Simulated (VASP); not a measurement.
# TaAs (I4_1md) in VASP: notebook, part 2 of 2

VASP 6.6.1.

## 4. Single point, LDA

This run uses another cell than the first one, of 17.40 Å³/atom, 1.042 times its volume.

INCAR

```
SYSTEM = TaAs
  ALGO = Normal
  EDIFF = 1E-6
  ENCUT = 520
  GGA = CA
  ISIF = 2
  ISMEAR = -1
  LASPH = .TRUE.
  LCHARG = .FALSE.
  LREAL = .FALSE.
  LWAVE = .FALSE.
  NBANDS = 24
  NELM = 80
  PREC = Accurate
  SIGMA = 0.05
```

KPOINTS

```
k-points
0
G
  11 11 11
  0 0 0
```

POSCAR

```
TaAs
1.0
   -1.7218133622      1.7218133622      5.8679415361
    1.7218133622     -1.7218133622      5.8679415361
    1.7218133622      1.7218133622     -5.8679415361
Ta As
2 2
Direct
    0.4999673000      0.4999673000      0.0000000000
    0.2499673000      0.7499673000      0.5000000000
    0.0826321200      0.0826321200      0.0000000000
    0.8326321200      0.3326321200      0.5000000000
```

Potentials or basis: VASP PAW LDA potentials, release 64 (Ta_pv, As).

On the command line:

```console
cat potpaw_LDA.64/Ta_pv/POTCAR potpaw_LDA.64/As/POTCAR > POTCAR
mpirun -np 1 vasp_std > vasp.out
```

OUTCAR:

```text
SYSTEM = TaAs
   EDIFF = 1E-6
   ENCUT = 520
   GGA = CA
   ISIF = 2
   ISMEAR = -1
   LASPH = .TRUE.
   LREAL = .FALSE.
   NELM = 80
   PREC = Accurate

 ion  position               nearest neighbor table
   1  0.500  0.500  0.000-   4 2.61   4 2.61   3 2.62   3 2.62   3 2.62   3 2.62   2 3.40   2 3.40
                             2 3.40   2 3.40
   2  0.250  0.750  0.500-   3 2.61   3 2.61   4 2.62   4 2.62   4 2.62   4 2.62   1 3.40   1 3.40
                             1 3.40   1 3.40
   3  0.083  0.083  0.000-   2 2.61   2 2.61   1 2.62   1 2.62   1 2.62   1 2.62
   4  0.833  0.333  0.500-   1 2.61   1 2.61   2 2.62   2 2.62   2 2.62   2 2.62

  LATTYP: Found a body centered tetragonal cell.
 ALAT       =     3.4436267244
 C/A-ratio  =     3.4080009279

  Lattice vectors:

 A1 = (  -1.7218133622,   1.7218133622,   5.8679415361)
 A2 = (   1.7218133622,  -1.7218133622,   5.8679415361)
 A3 = (   1.7218133622,   1.7218133622,  -5.8679415361)

Analysis of symmetry for initial positions (statically):
=====================================================================
 Subroutine PRICEL returns:
 Original cell was already a primitive cell.

 Routine SETGRP: Setting up the symmetry group for a
 body centered tetragonal supercell.

 Subroutine GETGRP returns: Found  8 space group operations
 (whereof  4 operations were pure point group operations)
 out of a pool of 16 trial point group operations.

The static configuration has the point symmetry C_2v.
 The point group associated with its full space group is C_4v.

Analysis of symmetry for dynamics (positions and initial velocities):
=====================================================================
 Subroutine PRICEL returns:
 Original cell was already a primitive cell.

 Routine SETGRP: Setting up the symmetry group for a
 body centered tetragonal supercell.

 Subroutine GETGRP returns: Found  8 space group operations
 (whereof  4 operations were pure point group operations)
 out of a pool of 16 trial point group operations.
[... 124 lines left out ...]
   IMIX   =      4    mixing-type and parameters
     AMIX     =   0.40;   BMIX     =  1.00
     AMIX_MAG =   1.60;   BMIX_MAG =  1.00
  volume/ion in A,a.u.               =      17.40       117.40
  Fermi-wavevector in a.u.,A,eV,Ry     =   1.263627  2.387909 21.725142  1.596753
  Thomas-Fermi vector in A             =   2.396974
   LORBIT       =      0    0 simple, 1 ext, 2 COOP (PROOUT), +10 PAW based schemes
   GGA     = CA    functional components
   LHFCALC =     F    Hartree Fock is set to
   AEXX    =    0.0000 exact exchange contribution
   IVDW    =     0    specifies the selected vdW correction
   LEPSILON=     F    determine dielectric tensor
   LRPA    =     F    only Hartree local field effects (RPA)
 non-spin polarized calculation
  energy-cutoff  :      520.00
  volume of cell :       69.59
 maximum number of plane-waves:      1897
   NGX = 23   NGY = 23   NGZ = 23

 number of electron      32.0000002 magnetization

 Free energy of the ion-electron system (eV)
  ---------------------------------------------------
  ext. energy  EPLUGINS =         0.00000000
  ---------------------------------------------------
  free energy    TOTEN  =       -38.90128353 eV

  energy without entropy =      -38.89647394  energy(sigma->0) =      -38.89887874

 E-fermi :   6.9158     XC(G=0): -12.0572

 val. band max:        6.8718037594   @ k =  -0.2727   0.4545   0.2727
 cond. band min:       6.9345396674   @ k =  -0.1818  -0.4545   0.1818
 fundamental gap:      0.0627359080
 Fermi energy:         6.9157625107

 k-point     1 :       0.0000    0.0000    0.0000
  band No.  band energies     occupation
      1     -27.8608      2.00000
      2     -27.8174      2.00000
      3     -27.8174      2.00000
      4     -27.6637      2.00000
      5     -27.6637      2.00000
      6     -27.6190      2.00000
[... 637 lines left out ...]
     23      10.9255      0.00000
     24      12.3153      0.00000

 [... further k-points ...]

------------------------ aborting loop because EDIFF is reached ----------------------------------------

  FORCE on cell =-STRESS in cart. coord.  units (eV):
  Direction    XX          YY          ZZ          XY          YZ          ZX
  --------------------------------------------------------------------------------------
  -------------------------------------------------------------------------------------
  Total       -2.8284808     -2.8284808     -2.8978418      0.0000000      0.0000000      0.0000000
  in kB      -65.1247237    -65.1247237    -66.7217361      0.0000000      0.0000000      0.0000000
  external PRESSURE =     -65.6570612 kB  Pullay stress =       0.0000000 kB

 VOLUME and BASIS-vectors are now :
 -----------------------------------------------------------------------------
  energy-cutoff  :      520.00
  volume of cell :       69.59
      direct lattice vectors                 reciprocal lattice vectors
    -1.721813362  1.721813362  5.867941536     0.000000000  0.290391520  0.085208756
     1.721813362 -1.721813362  5.867941536     0.290391520  0.000000000  0.085208756
     1.721813362  1.721813362 -5.867941536     0.290391520  0.290391520  0.000000000

 POSITION                                       TOTAL-FORCE (eV/Angst)
 -----------------------------------------------------------------------------------
      0.00000      0.00000      5.86756        -0.000000     -0.000000      0.021954
      1.72181      0.00000      2.93359        -0.000000     -0.000000      0.021954
      0.00000      0.00000      0.96976        -0.000000     -0.000000     -0.021954
      0.00000      1.72181      3.90373         0.000000      0.000000     -0.021954
 -----------------------------------------------------------------------------------
    total drift:                                0.000000      0.000000      0.000201

  FREE ENERGIE OF THE ION-ELECTRON SYSTEM (eV)
  ---------------------------------------------------
  free  energy   TOTEN  =       -38.9012835349 eV

  energy  without entropy=      -38.8964739411  energy(sigma->0) =      -38.89887874
```

OSZICAR:

```text
N       E                     dE             d eps       ncg     rms          rms(c)
DAV:   1     0.232212347411E+03    0.23221E+03   -0.16422E+04  6048   0.128E+03
DAV:   2    -0.310262831449E+02   -0.26324E+03   -0.25195E+03  7056   0.346E+02
DAV:   3    -0.406589393291E+02   -0.96327E+01   -0.93744E+01  7928   0.599E+01
DAV:   4    -0.407908653331E+02   -0.13193E+00   -0.13176E+00  6888   0.710E+00
DAV:   5    -0.407925150027E+02   -0.16497E-02   -0.16491E-02  7920   0.703E-01    0.209E+01
DAV:   6    -0.390324820822E+02    0.17600E+01   -0.42451E+00  7232   0.127E+01    0.870E+00
DAV:   7    -0.389224139013E+02    0.11007E+00   -0.36762E-01  7936   0.373E+00    0.258E+00
DAV:   8    -0.389016853525E+02    0.20729E-01   -0.28308E-02  6976   0.777E-01    0.252E-01
DAV:   9    -0.389013359191E+02    0.34943E-03   -0.20843E-03  7680   0.232E-01    0.127E-01
DAV:  10    -0.389012908408E+02    0.45078E-04   -0.29280E-04  7192   0.133E-01    0.195E-02
DAV:  11    -0.389012842345E+02    0.66063E-05   -0.16040E-05  7552   0.299E-02    0.123E-02
DAV:  12    -0.389012835349E+02    0.69968E-06   -0.39025E-06  6816   0.138E-02
   1 F= -.38901284E+02 E0= -.38898879E+02  d E =-.480959E-02
```

It took 6.6 min on 1 thread of AMD EPYC 7R43 (Zen 3), shared host; peak memory 0.36 GiB.

Results:

```yaml
Free_energy: -38.9013 eV
Pressure: -6.6 GPa
Largest_force: 0.022 eV/Å
```

Forces in eV/Å, atoms in the order of the input:
```
Ta   0.000  0.000  0.022
Ta   0.000  0.000  0.022
As   0.000  0.000 -0.022
As   0.000  0.000 -0.022
```

Levels at points of the mesh, in eV from the Fermi level:
```
           k point  band 14  band 15  band 16  band 17  band 18  band 19
(0.00, 0.00, 0.00)    -1.94    -1.60    -1.60     0.91     1.56     2.33
```

Caveat: spin-orbit coupling is left out, which moves the levels of the heavy elements.

## 5. Single point, LDA (volume scaled by 1.02)

INCAR

```
ALGO = Normal
EDIFF = 1E-7
ENCUT = 520
ISIF = 2
ISMEAR = -1
LASPH = True
LCHARG = False
LREAL = False
LWAVE = False
NBANDS = 24
NELM = 80
PREC = Accurate
SIGMA = 0.05
```

KPOINTS

```
k-points
0
Gamma
  11 11 11
```

POSCAR

```
TaAs
1.0
   -1.7332164320      1.7332164320      5.9068032086
    1.7332164320     -1.7332164320      5.9068032086
    1.7332164320      1.7332164320     -5.9068032086
Ta As
2 2
Direct
    0.4999673000      0.4999673000      0.0000000000
    0.2499673000      0.7499673000      0.5000000000
    0.0826321200      0.0826321200      0.0000000000
    0.8326321200      0.3326321200      0.5000000000
```

On the command line:

```console
cat potpaw_LDA.64/Ta_pv/POTCAR potpaw_LDA.64/As/POTCAR > POTCAR
mpirun -np 1 vasp_std > vasp.out
```

It took 7.4 min on 1 thread of AMD EPYC 7R43 (Zen 3), shared host; peak memory 0.36 GiB.

The run converged. Its results:

```
Free energy   : -38.8301 eV
Pressure      : -9.8 GPa
Largest force : 0.012 eV/Å
```

Forces on the atoms (eV/Å):
```
Ta   0.000  0.000  0.012
Ta   0.000  0.000  0.012
As   0.000  0.000 -0.012
As   0.000  0.000 -0.012
```

Stress tensor (GPa, compression positive):
```
-9.94  0.00  0.00
 0.00 -9.94  0.00
 0.00  0.00 -9.61
```

Levels at points of the mesh, in eV from the Fermi level:
| k point | band 13 | band 14 | band 15 | band 16 | band 17 | band 18 | band 19 | band 20 |
| --- | --- | --- | --- | --- | --- | --- | --- | --- |
| (0.00, 0.00, 0.00) | -2.25 | -1.88 | -1.58 | -1.58 | 0.88 | 1.51 | 2.27 | 3.02 |

Caveat: the cell differs from its parent crystal (volume scaled by 1.02); spin-orbit coupling is left out, which moves the levels of the heavy elements.

## 6. Overview

| cell | pressure (GPa) | largest force (eV/Å) |
| --- | --- | --- |
| a = 6.267 Å, angles 148.6, 148.6, 45.1°, 4 atoms | 1.1 | 0.04 |
| a = 6.310 Å, angles 148.6, 148.6, 45.1°, 4 atoms | -2.9 | 0.03 |
| a = 6.353 Å, angles 148.6, 148.6, 45.1°, 4 atoms | -6.6 | 0.02 |
| a = 6.395 Å, angles 148.6, 148.6, 45.1°, 4 atoms | -9.8 | 0.01 |

Alike in all rows: task single point; level LDA; potentials or basis VASP PAW LDA potentials, release 64 (Ta_pv, As); no spin polarisation; k mesh 11 × 11 × 11; cutoff (eV) 520; smearing fermi-dirac 0.05 eV.

Caveats: spin-orbit coupling is left out, which moves the levels of the heavy elements.

Total energies depend on the potentials used, so only differences within one code and one set of settings carry meaning.
